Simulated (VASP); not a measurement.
**Be: single point with PBE**

System: Be.

```
Be
1.0
     3.20024    0.46286    0.49751
     0.47402    3.30351    0.39510
     0.17154   -0.07681    3.67613
Be
4
Direct
  0.38907 0.88000 0.21102
  0.82167 0.31318 0.13795
  0.89042 0.79156 0.67679
  0.47274 0.35210 0.67269
```

| Item | Value |
| --- | --- |
| Program | VASP 6.6.1 |
| Task | single point |
| Functional | PBE |
| Potentials or basis | VASP PAW PBE potentials, release 64 (Be) |
| Cutoff | 520 eV |
| k mesh | 5 × 5 × 4 |
| Occupations | methfessel-paxton, width 0.15 eV |
| Spin | no spin polarisation |
| Dipole correction | no |
| Further INCAR settings | ALGO = Normal; EDIFF = 1e-06; NBANDS = 12 |

| Property | Result |
| --- | --- |
| Pressure | -0.5 GPa |
| Largest force | 1.131 eV/Å |
| Band gap on the k mesh | zero (bands 4 and 5 overlap by 3.90 eV) |

Forces in eV/Å, atoms in the order of the input:
```
Be   0.737 -0.141 -0.039
Be   0.421 -0.332 -0.536
Be  -0.395  0.170 -0.202
Be  -0.763  0.303  0.778
```

Stress tensor (GPa, compression positive):
```
  3.21 -23.46   0.47
-23.46   8.86   4.14
  0.47   4.14 -13.51
```

Levels at points of the mesh, in eV from the Fermi level:
| k point | band 2 | band 3 | band 4 | band 5 | band 6 | band 7 |
| --- | --- | --- | --- | --- | --- | --- |
| (0.00, 0.00, 0.00) | -2.40 | -0.57 | 0.63 | 2.49 | 5.19 | 5.30 |
| (0.00, 0.00, 0.50) | -7.24 | 0.76 | 1.57 | 3.45 | 4.00 | 5.39 |

It took 9.9 s on 1 thread of Intel Xeon 8259CL, with other jobs on the host, peak memory 0.15 GiB.

Caveat: the k points lie up to 0.44 Å⁻¹ apart, too coarse for converged energies and pressures of a metal.
